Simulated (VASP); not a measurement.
Sr2SO:

```xyz
4
Lattice="4.0432 0.0000 0.0000 0.0000 4.0432 0.0000 0.0000 0.0000 5.7180" Properties=species:S:1:pos:R:3 pbc="T T T"
Sr    0.0000    0.0000    0.0000
Sr    2.0216    2.0216    2.8590
S     0.0000    0.0000    2.8590
O     2.0216    2.0216    0.0000
```

Base run:

| Item | Value |
| --- | --- |
| Program | VASP 6.6.1 |
| Functional | BLYP |
| Potentials or basis | VASP PAW PBE potentials, release 64 (Sr_sv, S, O) |
| Cutoff | 520 eV |
| k mesh | 4 × 4 × 4 |
| Occupations | gaussian, width 0.01 eV |
| Spin | no spin polarisation |

Its results: band gap on the k mesh 2.34 eV; pressure 2.1 GPa.

**Question.** The run is repeated on the same cell with these changes: functional from BLYP to RPBE. What comes out?

**Answer.** Band gap on the k mesh 2.24 eV; pressure 2.2 GPa.

Caveats: the PAW data sets were made with another functional, which shifts forces and pressure a little.

A k mesh can miss the band edges.

Wall-clock times with 4 atoms in the input: RPBE single point, 22 s; BLYP single point, 34 s. They ran on one MPI rank of Intel Xeon 6975P-C (Granite Rapids). Launch command: `mpirun -np 1 vasp_std > vasp.out`. This isn't a like-for-like benchmark. The hosts were shared with other jobs.
